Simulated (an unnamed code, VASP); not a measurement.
Two plane-wave programs on Rb

```xyz
1
Lattice="-2.8677 2.8677 2.8677 2.8677 -2.8677 2.8677 2.8677 2.8677 -2.8677" Properties=species:S:1:pos:R:3 pbc="T T T"
Rb    0.0000    0.0000    0.0000
```

Alike in both runs: task single point; functional r2SCAN; k mesh 8 × 8 × 8; occupations gaussian, width 0.01 eV; no spin polarisation.

|  | VASP | unnamed code |
| --- | --- | --- |
| version | VASP 6.6.1 | unnamed code |
| potentials or method | VASP PAW PBE potentials, release 64 (Rb_sv) | plane waves (500 eV) with PAW, scalar-relativistic |
| plane-wave cutoff (eV) | 520 | 500 |
| valence electrons in the cell | 9 | 9 |

|  | VASP | unnamed code | unnamed code less VASP |
| --- | --- | --- | --- |
| pressure (GPa) | 0.0 | 0.0 | -0.01 |

VASP's potentials were made for PBE, not for r2SCAN. With one functional, cell and mesh, what is left measures potentials, basis and numerics.

Time and hardware:

|  | VASP | unnamed code |
| --- | --- | --- |
| wall time | not given | 2.6 s |
| run on | 1 core | 2 threads |
| processor | Intel Xeon 6975P-C (Granite Rapids) | Arm Neoverse V1 |
| launch command | `mpirun -np 1 vasp_std > vasp.out` | `dft run input.yaml --threads 2 --pin off --max-ram 5120MiB --backend cpu --events-out ev --progress --plain --runs-dir out` |

Each run was timed once on a host shared with other jobs, which can slow it. A time includes anything else that the run computed. The unnamed code was a development build.
